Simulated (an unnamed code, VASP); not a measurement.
## SnO3: VASP beside the unnamed code

Contents of INCAR:

```
ALGO     = Normal         # electronic algorithm
EDIFF    = 1E-6           # SCF threshold, eV
ENCUT    = 520            # plane-wave cutoff, eV
GGA      = PE             # functional
ISIF     = 2              # what is computed and relaxed
ISMEAR   = 0              # smearing method
LASPH    = T              # aspherical terms in the spheres
LCHARG   = T              # write CHGCAR
LELF     = T              # ELF
LREAL    = F              # projectors in reciprocal space
LVHAR    = T            
LWAVE    = F              # write WAVECAR
NBANDS   = 42             # bands
NELM     = 100            # most SCF steps
PREC     = Accurate       # precision mode
SIGMA    = 0.1            # smearing width, eV
```

KPOINTS

```
k-points
0
Gamma
  10 10 10
```

The input POSCAR:

```
SnO3
1.0
    4.2190560526      0.0000000000      0.0000000000
    0.0000000000      4.2190560526      0.0000000000
    0.0000000000      0.0000000000      4.2190560526
Sn O
2 6
Direct
    0.5000000000      0.5000000000      0.5000000000
    0.0000000000      0.0000000000      0.0000000000
    0.5000000000      0.2500000000      0.0000000000
    0.5000000000      0.7500000000      0.0000000000
    0.2500000000      0.0000000000      0.5000000000
    0.7500000000      0.0000000000      0.5000000000
    0.0000000000      0.5000000000      0.2500000000
    0.0000000000      0.5000000000      0.7500000000
```

Input for the unnamed code:

```yaml
crystal:
  lattice:
    - [4.2190560526, 0.0, 0.0]
    - [0.0, 4.2190560526, 0.0]
    - [0.0, 0.0, 4.2190560526]
  atoms:
    - { symbol: Sn, position: [0.5, 0.5, 0.5] }
    - { symbol: Sn, position: [0.0, 0.0, 0.0] }
    - { symbol: O, position: [0.5, 0.25, 0.0] }
    - { symbol: O, position: [0.5, 0.75, 0.0] }
    - { symbol: O, position: [0.25, 0.0, 0.5] }
    - { symbol: O, position: [0.75, 0.0, 0.5] }
    - { symbol: O, position: [0.0, 0.5, 0.25] }
    - { symbol: O, position: [0.0, 0.5, 0.75] }
basis:
  ecutwfc: 420
kpoints:
  mp_grid: { grid: [10, 10, 10] }
  band_path:
    path:
      - [[0.0, 0.0, 0.0], [0.0, 0.5, 0.0], [0.5, 0.5, 0.0], [0.0, 0.0, 0.0], [0.5, 0.5, 0.5], [0.0, 0.5, 0.0]]
      - [[0.5, 0.5, 0.5], [0.5, 0.5, 0.0]]
    npoints: 14
hamiltonian:
  xc: pbe
scf:
  occupations: { method: gaussian, width: 0.1 }
  n_extra_bands: 20
output:
  forces: true
  stress: true
  eigenvalues: true
  populations: true
  dos: { projected: true, de: 0.02, nscf_kmesh: { grid: [12, 12, 12] } }
  bader: true
  write_density: true
  write_potential: true
  elf: true
  volumetric_format: npy
```

Alike in both runs: task single point; functional PBE; k mesh 10 × 10 × 10; occupations gaussian, width 0.1 eV; no spin polarisation.

```csv
,VASP,unnamed code
version,VASP 6.6.1,unnamed code
potentials or method,"VASP PAW PBE potentials, release 64 (Sn_d, O)","scalar-relativistic, plane waves, PAW"
plane-wave cutoff (eV),520,420
valence electrons in the cell,64,64
```

```tsv
	VASP	unnamed code	unnamed code less VASP
gap on the k mesh at the Fermi level (eV)	none	none	-
pressure (GPa)	0.1	0.0	-0.14
```

A gap of «none» marks a metal or a gap that the smearing closes.

Cost of the runs:

- unnamed code: 63 s of wall time on 1 thread of an Intel Xeon Platinum 8375C (Ice Lake), started by `dft run input.yaml --threads 1 --pin off --max-ram 2560MiB --backend cpu --events-out ev --progress --plain --runs-dir out`.

Each time is that of a single run on a shared host, so it is rough. A time includes anything else that the run computed. The unnamed code was a development build. These times show the scale of the cost.
